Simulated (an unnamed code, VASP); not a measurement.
**MnIn3Sn in VASP and in the unnamed code**

Contents of POSCAR:

```
MnIn3Sn
1.0
    0.0000000000     -3.6702600000      5.3546690000
    3.0301850000     -2.0709330000     -5.3546690000
    3.9237260000      2.0709330000      5.3546690000
Mn Sn In
2 2 6
Direct
    0.6383000000      0.3617000000      0.0851000000
    0.3617000000      0.6383000000      0.9149000000
    0.8488000000      0.1512000000      0.4536000000
    0.1512000000      0.8488000000      0.5464000000
    0.0400000000      0.5570000000      0.7440000000
    0.4430000000      0.2270000000      0.7440000000
    0.7730000000      0.9600000000      0.7440000000
    0.9600000000      0.4430000000      0.2560000000
    0.5570000000      0.7730000000      0.2560000000
    0.2270000000      0.0400000000      0.2560000000
```

INCAR.step1

```
SYSTEM = MnIn3Sn
PREC = Accurate
ENCUT = 550
ISMEAR = -1
SIGMA = 0.1
LREAL = .FALSE.
LASPH = .TRUE.
NELM = 120
NBANDS = 77
GGA = PE
ALGO = Normal
EDIFF = 1E-5
LWAVE = .TRUE.
LCHARG = .FALSE.
GGA_COMPAT = .FALSE.
KPAR = 4
```

Contents of INCAR.step2:

```
SYSTEM = MnIn3Sn
PREC = Accurate
ENCUT = 550
EDIFF = 1E-6
ISMEAR = -1
SIGMA = 0.1
LREAL = .FALSE.
LASPH = .TRUE.
NELM = 120
ALGO = Normal
ISIF = 2
LWAVE = .FALSE.
LCHARG = .FALSE.
METAGGA = R2SCAN
LMIXTAU = .TRUE.
NBANDS = 77
ISTART = 1
GGA_COMPAT = .FALSE.
KPAR = 4
```

Contents of KPOINTS:

```
regular mesh
0
G
  6 6 6
  0 0 0
```

Input for the unnamed code:

```yaml
crystal:
  lattice:
    - [0.0, -3.67026, 5.354669]
    - [3.030185, -2.070933, -5.354669]
    - [3.923726, 2.070933, 5.354669]
  atoms:
    - { symbol: Mn, position: [0.6383, 0.3617, 0.0851] }
    - { symbol: Mn, position: [0.3617, 0.6383, 0.9149] }
    - { symbol: Sn, position: [0.8488, 0.1512, 0.4536] }
    - { symbol: Sn, position: [0.1512, 0.8488, 0.5464] }
    - { symbol: In, position: [0.04, 0.557, 0.744] }
    - { symbol: In, position: [0.443, 0.227, 0.744] }
    - { symbol: In, position: [0.773, 0.96, 0.744] }
    - { symbol: In, position: [0.96, 0.443, 0.256] }
    - { symbol: In, position: [0.557, 0.773, 0.256] }
    - { symbol: In, position: [0.227, 0.04, 0.256] }
  symmetry: { tolerance: 0.0003 }
kpoints:
  mp_grid: { grid: [6, 6, 6], shift: [0, 0, 0] }
  band_path:
    path:
      - [0.0, 0.0, 0.0]
      - [0.0, 0.0, -0.5]
      - [0.26509219, -0.53018439, -0.23490781]
      - [0.46981561, -0.73490781, 0.23490781]
      - [0.0, -0.5, 0.0]
      - [0.0, 0.0, 0.0]
      - [0.3674539, -0.73490781, 0.3674539]
      - [0.3674539, -0.6325461, 0.0]
      - [0.5, -0.5, 0.0]
      - [0.0, 0.0, 0.0]
    npoints: 6
magnetization:
  spin_polarized: false
scf:
  occupations: { method: fermi_dirac }
  lower_state_search: "off"
  max_iter: 200
hamiltonian:
  pseudopotentials: { kind: paw }
  xc: r2scan
basis:
  ecutwfc: 500
  fft_grid_basis: typed
output:
  forces: true
  stress: true
  eigenvalues: true
  bader: true
  populations: true
  elf: true
  write_potential: true
  volumetric_format: npy
  dos:
    e_range: [-12, 8]
    de: 0.05
    projected: { site_lists: { In: [In], Mn: [Mn], Sn: [Sn] } }
checkpoint:
  read: saved_state
```

Alike in both runs: task single point; functional r2SCAN; k mesh 6 × 6 × 6; no spin polarisation.

```csv
,VASP,unnamed code
version,VASP 6.6.1,unnamed code
potentials or method,"VASP PAW PBE potentials, release 64 (Mn_pv, Sn_d, In_d)",PAW plane waves
plane-wave cutoff (eV),550,500
occupations,"fermi-dirac, width 0.1 eV",fermi-dirac
valence electrons in the cell,132,136
```

|  | VASP | unnamed code | unnamed code less VASP |
| --- | --- | --- | --- |
| pressure (GPa) | 25.2 | 24.8 | -0.39 |
| traceless stress, the component that is largest in VASP (GPa) | -2.36 | -2.34 | +0.017 |
| rms of the force components (eV/Å) | 2.043 | 2.023 | -0.0202 |

VASP's potentials were made for PBE, not for r2SCAN. Atom by atom the forces differ by 0.021 eV/Å (rms over components). VASP's potentials hold 132 valence electrons a cell and the unnamed code's 136, so a difference there can come from the potentials and not from the codes. The unnamed code's warnings: structure snapped to symmetry.
